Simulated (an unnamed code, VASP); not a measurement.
# Al2Ru: VASP beside the unnamed code

The input INCAR:

```
PREC = Accurate ; ENCUT = 520
EDIFF = 1E-7 ; ISMEAR = 0
SIGMA = 0.03 ; LREAL = False
LASPH = True ; NELM = 100
ALGO = Normal ; ISIF = 2
LWAVE = False ; LCHARG = True
GGA = PS ; LELF = True
LVHAR = True ; NBANDS = 29
```

File KPOINTS:

```
regular mesh
0
Gamma
  10 10 10
```

The input POSCAR:

```
Al2Ru
1.0
    0.0000000000      4.1072774818      4.3850793487
    2.4210861652      0.0000000000      4.3850793487
    2.4210861652      4.1072774818      0.0000000000
Al Ru
4 2
Direct
    0.0789481736      0.4210518264      0.0789481736
    0.4210518264      0.0789481736      0.4210518264
    0.1710518264      0.8289481736      0.1710518264
    0.8289481736      0.1710518264      0.8289481736
    0.7500000000      0.7500000000      0.7500000000
    0.5000000000      0.5000000000      0.5000000000
```

Input for the unnamed code:

```yaml
crystal:
  lattice:
    - [0.0, 4.1072774818, 4.3850793487]
    - [2.4210861652, 0.0, 4.3850793487]
    - [2.4210861652, 4.1072774818, 0.0]
  atoms:
    - { symbol: Al, position: [0.0789481736, 0.4210518264, 0.0789481736] }
    - { symbol: Al, position: [0.4210518264, 0.0789481736, 0.4210518264] }
    - { symbol: Al, position: [0.1710518264, 0.8289481736, 0.1710518264] }
    - { symbol: Al, position: [0.8289481736, 0.1710518264, 0.8289481736] }
    - { symbol: Ru, position: [0.75, 0.75, 0.75] }
    - { symbol: Ru, position: [0.5, 0.5, 0.5] }
basis:
  ecutwfc: 420
kpoints:
  mp_grid: { grid: [10, 10, 10] }
hamiltonian:
  xc: pbesol
scf:
  occupations: { method: gaussian, width: 0.03 }
output:
  forces: true
  stress: true
  eigenvalues: true
```

Change from the starting cell: strain +0.030 along x and y, +0.000 along z, atoms carried along.

Alike in both runs: task single point; functional PBEsol; k mesh 10 × 10 × 10; occupations gaussian, width 0.03 eV; no spin polarisation.

|  | VASP | unnamed code |
| --- | --- | --- |
| version | VASP 6.6.1 | unnamed code |
| potentials or method | VASP PAW PBE potentials, release 64 (Al, Ru_pv) | scalar-relativistic, plane waves, PAW |
| plane-wave cutoff (eV) | 520 | 420 |
| valence electrons in the cell | 40 | 44 |

|  | VASP | unnamed code | unnamed code less VASP |
| --- | --- | --- | --- |
| gap on the k mesh at the Fermi level (eV) | 0.21 | 0.21 | +0.001 |
| least direct gap on the mesh (eV) | 1.12 | 1.12 | +0.001 |
| pressure (GPa) | -8.9 | -8.9 | -0.05 |
| traceless stress, the component that is largest in VASP (GPa) | 3.86 | 3.82 | -0.037 |
| rms of the force components (eV/Å) | 0.076 | 0.076 | -0.0001 |

VASP's potentials were made for PBE, not for PBEsol. Atom by atom the forces differ by 0.000 eV/Å (rms over components). The functional is the same, so the differences come from potentials, cutoffs and numerics. VASP's potentials hold 40 valence electrons a cell and the unnamed code's 44, so a difference there can come from the potentials and not from the codes.

Cost of the runs:

- unnamed code: 5 s of wall time on 2 threads of an Intel Xeon 6975P-C (Granite Rapids), started by `dft run input.yaml --threads 2 --pin off --max-ram 5120MiB --backend cpu --events-out ev --progress --plain --runs-dir out`.

Each run was timed once on a host shared with other jobs, which can slow it. A time includes anything else that the run computed. The unnamed code was a development build. These times show the scale of the cost.
